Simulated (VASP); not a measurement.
# Ti (P6_3/mmc) in VASP: relaxation of cell and atoms with r2SCAN

Aim: the relaxation of cell and atoms of Ti with r2SCAN.

Everything below comes from runs of VASP 6.6.1. Logs are shortened: lines on timing, memory, paths and dates and some standing lists are left out, and cuts for length are marked.

## (1) The cell of the first run

It takes space group P6_3/mmc (No. 194, hexagonal). Conventional cell: a = 2.936 Å, b = 2.936 Å, c = 9.273 Å, α = 90.00°, β = 90.00°, γ = 120.00°. Within 3.8 Å of Ti (site symmetry -3m) lie 12 Ti at 2.87 to 2.94 Å. Within 3.8 Å of Ti (site symmetry -6m2) lie 12 Ti at 2.87 to 2.94 Å.

## (2) Relaxation of cell and atoms, r2SCAN

Input file POSCAR:

```
Ti
1.0
    2.9358214175      0.0000000000      0.0000000000
   -1.4679107088      2.5424959285      0.0000000000
    0.0000000000      0.0000000000      9.2734582503
Ti
4
Direct
    0.0000000000      0.0000000000      0.0000000000
    0.3333333333      0.6666666667      0.2500000000
    0.0000000000      0.0000000000      0.5000000000
    0.6666666667      0.3333333333      0.7500000000
```

Input file INCAR.step1:

```
PREC = Accurate ; ENCUT = 550
ISMEAR = 0 ; SIGMA = 0.1
LREAL = False ; LASPH = True
NELM = 120 ; GGA = PE
ALGO = Normal ; EDIFF = 1E-5
LWAVE = True ; LCHARG = False
GGA_COMPAT = False ; IBRION = 2
ISIF = 3 ; EDIFFG = -0.005
NELMIN = 4 ; NSW = 100
KPAR = 4
```

Input file INCAR.step2:

```
PREC = Accurate ; ENCUT = 550
EDIFF = 1E-7 ; ISMEAR = 0
SIGMA = 0.1 ; LREAL = False
LASPH = True ; NELM = 120
ALGO = Normal ; ISIF = 3
LWAVE = False ; LCHARG = False
METAGGA = R2SCAN ; LMIXTAU = True
IBRION = 2 ; NSW = 65
EDIFFG = -0.01 ; ISTART = 1
GGA_COMPAT = False ; NELMIN = 4
KPAR = 4
```

Input file KPOINTS:

```
Automatic mesh
0
Gamma
  18 18 5
```

Potentials or basis: VASP PAW PBE potentials, release 64 (Ti_sv).

Command:

```console
$ cat potpaw_PBE.64/Ti_sv/POTCAR > POTCAR
$ cp INCAR.step1 INCAR
$ mpirun -np 4 vasp_std > vasp.out
$ cp INCAR.step2 INCAR
$ mpirun -np 4 vasp_std > vasp.out
```

OUTCAR:

```text
PREC = Accurate
   ENCUT = 550
   EDIFF = 1E-7
   ISMEAR = 0
   LREAL = False
   LASPH = True
   NELM = 120
   ISIF = 3
   METAGGA = R2SCAN
   IBRION = 2
   NSW = 65
   EDIFFG = -0.01
   ISTART = 1
   NELMIN = 4

 ion  position               nearest neighbor table
   1  0.000  0.000  0.000-   2 2.87   4 2.87   2 2.87   4 2.87   4 2.87   2 2.87
   2  0.333  0.667  0.250-   1 2.87   3 2.87   1 2.87   3 2.87   1 2.87   3 2.87
   3  0.000  0.000  0.500-   2 2.87   4 2.87   2 2.87   4 2.87   4 2.87   2 2.87
   4  0.667  0.333  0.750-   1 2.87   3 2.87   1 2.87   3 2.87   1 2.87   3 2.87

  LATTYP: Found a hexagonal cell.
 ALAT       =     2.9358214175
 C/A-ratio  =     3.1587269563

  Lattice vectors:

 A1 = (   2.9358214175,   0.0000000000,   0.0000000000)
 A2 = (  -1.4679107088,   2.5424959285,   0.0000000000)
 A3 = (   0.0000000000,   0.0000000000,   9.2734582503)

Analysis of symmetry for initial positions (statically):
=====================================================================
 Subroutine PRICEL returns:
 Original cell was already a primitive cell.

 Routine SETGRP: Setting up the symmetry group for a
 hexagonal supercell.

 Subroutine GETGRP returns: Found 24 space group operations
 (whereof 12 operations were pure point group operations)
 out of a pool of 24 trial point group operations.

The static configuration has the point symmetry D_3d.
 The point group associated with its full space group is D_6h.

Analysis of symmetry for dynamics (positions and initial velocities):
=====================================================================
 Subroutine PRICEL returns:
 Original cell was already a primitive cell.

 Routine SETGRP: Setting up the symmetry group for a
 hexagonal supercell.

 Subroutine GETGRP returns: Found 24 space group operations
 (whereof 12 operations were pure point group operations)
 out of a pool of 24 trial point group operations.

The dynamic configuration has the point symmetry D_3d.
 The point group associated with its full space group is D_6h.

 Subroutine INISYM returns: Found 24 space group operations
 (whereof 12 operations are pure point group operations),
 and found     1 'primitive' translations

----------------------------------------------------------------------------------------

                                     Primitive cell

  volume of cell :      69.2200

  direct lattice vectors                    reciprocal lattice vectors
     2.935821418  0.000000000  0.000000000     0.340620173  0.196657149  0.000000000
    -1.467910709  2.542495929  0.000000000     0.000000000  0.393314297  0.000000000
     0.000000000  0.000000000  9.273458250     0.000000000  0.000000000  0.107834637

  length of vectors
     2.935821418  2.935821417  9.273458250     0.393314297  0.393314297  0.107834637

  position of ions in fractional coordinates (direct lattice)
     0.000000000  0.000000000  0.000000000
     0.333333333  0.666666667  0.250000000
     0.000000000  0.000000000  0.500000000
     0.666666667  0.333333333  0.750000000

  ion indices of the primitive-cell ions
   primitive index   ion index
                 1           1
                 2           2
                 3           3
                 4           4

----------------------------------------------------------------------------------------

 KPOINTS: Automatic mesh

Automatic generation of k-mesh.
 Grid dimensions read from file:
 generate k-points for:   18   18    5

 Generating k-lattice:

  Cartesian coordinates                     Fractional coordinates (reciprocal lattice)
     0.018923343  0.010925397  0.000000000     0.055555556  0.000000000  0.000000000
     0.000000000  0.021850794  0.000000000     0.000000000  0.055555556  0.000000000
     0.000000000  0.000000000  0.021566927     0.000000000  0.000000000  0.200000000

  Length of vectors
     0.021850794  0.021850794  0.021566927

  Shift w.r.t. Gamma in fractional coordinates (k-lattice)
     0.000000000  0.000000000  0.000000000

 Subroutine IBZKPT returns following result:
 ===========================================

 Found    111 irreducible k-points:

 Following reciprocal coordinates:
            Coordinates               Weight
  0.000000  0.000000  0.000000      1.000000
  0.055556  0.000000  0.000000      6.000000
  0.111111  0.000000  0.000000      6.000000
  0.166667 -0.000000  0.000000      6.000000
  0.222222  0.000000  0.000000      6.000000
  0.277778 -0.000000  0.000000      6.000000
[... 16 lines left out ...]
  0.333333  0.111111  0.000000     12.000000
  0.388889  0.111111  0.000000     12.000000
 [... further k-points ...]
   k-points           NKPTS =    111   k-points in BZ     NKDIM =    111   number of bands    NBANDS=     28
   number of dos      NEDOS =    301   number of ions     NIONS =      4
   total plane-waves  NPLWV =  41472
   dimension x,y,z NGX =    24 NGY =   24 NGZ =   72
   dimension x,y,z NGXF=    48 NGYF=   48 NGZF=  144
   ions per type =               4
   NGX,Y,Z   is equivalent  to a cutoff of  13.59, 13.59, 12.91 a.u.
   NGXF,Y,Z  is equivalent  to a cutoff of  27.18, 27.18, 25.81 a.u.
 SYSTEM =  unknown system
   PREC   = accura    normal or accurate (medium, high low for compatibility)
   ISTART =      1    job   : 0-new  1-cont  2-samecut
   ICHARG =      0    charge: 1-file 2-atom 10-const
   ISPIN  =      1    spin polarized calculation?
   LNONCOLLINEAR =      F non collinear calculations
   LSORBIT =      F    spin-orbit coupling
   LASPH  =      T    aspherical Exc in radial PAW
   ENCUT  =  550.0 eV  40.42 Ry    6.36 a.u.   5.61  5.61 17.73*2*pi/ulx,y,z
   NELM   =    120;   NELMIN=  4; NELMDL=  0     # of ELM steps
   EDIFF  = 0.1E-06   stopping-criterion for ELM
   LREAL  =      F    real-space projection
   EDIFFG = -.1E-01   stopping-criterion for IOM
   NSW    =     65    number of steps for IOM
   IBRION =      2    ionic relax: 0-MD 1-quasi-New 2-CG
   NFREE  =      1    steps in history (QN), initial steepest desc. (CG)
   ISIF   =      3    stress and relaxation
   ISYM   =      2    0-nonsym 1-usesym 2-fastsym
   POTIM  = 0.5000    time-step for ionic-motion
   TEBEG  =    0.0;   TEEND  =   0.0 temperature during run
   PSTRESS=    0.0 pullay stress
   NELECT =      48.0000    total number of electrons
   NUPDOWN=      -1.0000    fix difference up-down
   EMIN   =  10.00;   EMAX   =-10.00  energy-range for DOS
   EFERMI =   0.00;   METHOD = LEGACY
   ISMEAR =     0;   SIGMA  =   0.10  broadening in eV -4-tet -1-fermi 0-gaus
   EFERMI_NEDOS =   21; number of points for ismear=-14 and -15
   IALGO  =     38    algorithm
   IMIX   =      4    mixing-type and parameters
     AMIX     =   0.40;   BMIX     =  1.00
     AMIX_MAG =   1.60;   BMIX_MAG =  1.00
  volume/ion in A,a.u.               =      17.31       116.78
  Fermi-wavevector in a.u.,A,eV,Ry     =   1.449032  2.738274 28.568076  2.099694
  Thomas-Fermi vector in A             =   2.566805
   LORBIT       =      0    0 simple, 1 ext, 2 COOP (PROOUT), +10 PAW based schemes
   METAGGA = R2SCAN    functional components
   LHFCALC =     F    Hartree Fock is set to
   AEXX    =    0.0000 exact exchange contribution
   IVDW    =     0    specifies the selected vdW correction
   LEPSILON=     F    determine dielectric tensor
   LRPA    =     F    only Hartree local field effects (RPA)
 conjugate gradient relaxation of ions
 non-spin polarized calculation
 Gauss-broadening in eV      SIGMA  =   0.10
  energy-cutoff  :      550.00
  volume of cell :       69.22
 maximum number of plane-waves:      2057
 NGX is ok and might be reduce to    24

--------------------------------------- Ionic step        1  -------------------------------------------

 number of electron      48.0000004 magnetization

 Free energy of the ion-electron system (eV)
  ---------------------------------------------------
  ext. energy  EPLUGINS =         0.00000000
  ---------------------------------------------------
  free energy    TOTEN  =       -51.62820017 eV

  energy without entropy =      -51.60302244  energy(sigma->0) =      -51.61561131

------------------------ aborting loop because EDIFF is reached ----------------------------------------

  FORCE on cell =-STRESS in cart. coord.  units (eV):
  Direction    XX          YY          ZZ          XY          YZ          ZX
  --------------------------------------------------------------------------------------
  -------------------------------------------------------------------------------------
  Total        0.2418638      0.2418638      0.9112967     -0.0000000      0.0000000      0.0000000
  in kB        5.5982179      5.5982179     21.0930194     -0.0000000      0.0000000      0.0000000
  external PRESSURE =      10.7631518 kB  Pullay stress =       0.0000000 kB
[... 99 lines left out ...]
  energy  without entropy=      -51.6066952725  energy(sigma->0) =      -51.61945351

--------------------------------------- Ionic step        4  -------------------------------------------

 number of electron      47.9999995 magnetization

 Free energy of the ion-electron system (eV)
  ---------------------------------------------------
  ext. energy  EPLUGINS =         0.00000000
  ---------------------------------------------------
  free energy    TOTEN  =       -51.63304272 eV

  energy without entropy =      -51.60762858  energy(sigma->0) =      -51.62033565

 E-fermi :   8.2496     XC(G=0): -12.3751

 val. band max:        8.2462401205   @ k =   0.0556   0.0000   0.0000
 cond. band min:       8.2501308187   @ k =   0.1667   0.1667   0.2000
 fundamental gap:      0.0038906983
 Fermi energy:         8.2496114586

 k-point     1 :       0.0000    0.0000    0.0000
  band No.  band energies     occupation
      1     -50.9223      2.00000
      2     -50.8660      2.00000
      3     -50.8412      2.00000
      4     -50.7839      2.00000
      5     -26.4466      2.00000
      6     -26.1125      2.00000
[... 733 lines left out ...]
     27       8.8762      0.00000
     28       9.4856      0.00000

 [... further k-points ...]

------------------------ aborting loop because EDIFF is reached ----------------------------------------

  FORCE on cell =-STRESS in cart. coord.  units (eV):
  Direction    XX          YY          ZZ          XY          YZ          ZX
  --------------------------------------------------------------------------------------
  -------------------------------------------------------------------------------------
  Total       -0.0365685     -0.0365685      0.0080609      0.0000000      0.0000000      0.0000000
  in kB       -0.8380868     -0.8380868      0.1847411      0.0000000      0.0000000      0.0000000
  external PRESSURE =      -0.4971442 kB  Pullay stress =       0.0000000 kB
[... 19 lines left out ...]
  FREE ENERGIE OF THE ION-ELECTRON SYSTEM (eV)
  ---------------------------------------------------
  free  energy   TOTEN  =       -51.6330427229 eV

  energy  without entropy=      -51.6076285792  energy(sigma->0) =      -51.62033565

 reached required accuracy - stopping structural energy minimisation
```

It took 63 min on 4 MPI ranks of Oxide Virtual Turin-like, shared host; peak memory 0.31 GiB.

What came out:

* Free energy: -51.6330 eV
* Relaxed volume: 17.48 Å³/atom
* Relaxed cell: a = 2.935 Å, b = 2.935 Å, c = 9.371 Å, α = 90.00°, β = 90.00°, γ = 120.00°
* Space group after relaxing (to 0.1 Å): P6_3/mmc (No. 194)
* Energy gained by relaxing: 1.2 meV/atom
* Ionic steps: 4
* Pressure after relaxing: 0.0 GPa
* Band gap on the k mesh: zero (bands 24 and 25 overlap by 1.30 eV)

Stress tensor (GPa, compression positive):
```
-0.08  0.00  0.00
 0.00 -0.08  0.00
 0.00  0.00  0.02
```

The path:
```csv
step,energy change (eV),largest force (eV/Å),pressure (GPa),volume (Å³)
1,0.0000,0.0000,1.08,69.22
2,-0.0032,0.0000,-0.85,70.39
3,-0.0040,0.0000,-0.28,70.03
4,-0.0048,0.0000,-0.05,69.91
```

Final structure:
```
CELL_PARAMETERS angstrom
2.93491 0.00000 0.00000
-1.46746 2.54171 0.00000
0.00000 0.00000 9.37148
ATOMIC_POSITIONS crystal
Ti 0.00000 0.00000 0.00000
Ti 0.33333 0.66667 0.25000
Ti 0.00000 0.00000 0.50000
Ti 0.66667 0.33333 0.75000
```

Levels at points of the mesh, in eV from the Fermi level:
| k point | band 22 | band 23 | band 24 | band 25 | band 26 | band 27 |
| --- | --- | --- | --- | --- | --- | --- |
| (0.00, 0.00, 0.00) | 0.13 | 0.56 | 0.77 | 0.77 | 0.83 | 0.83 |
| (0.50, 0.00, 0.00) | -1.28 | -1.13 | -0.26 | 0.14 | 0.73 | 1.19 |

Caveat: the PAW data sets were made with another functional, which shifts forces and pressure a little.
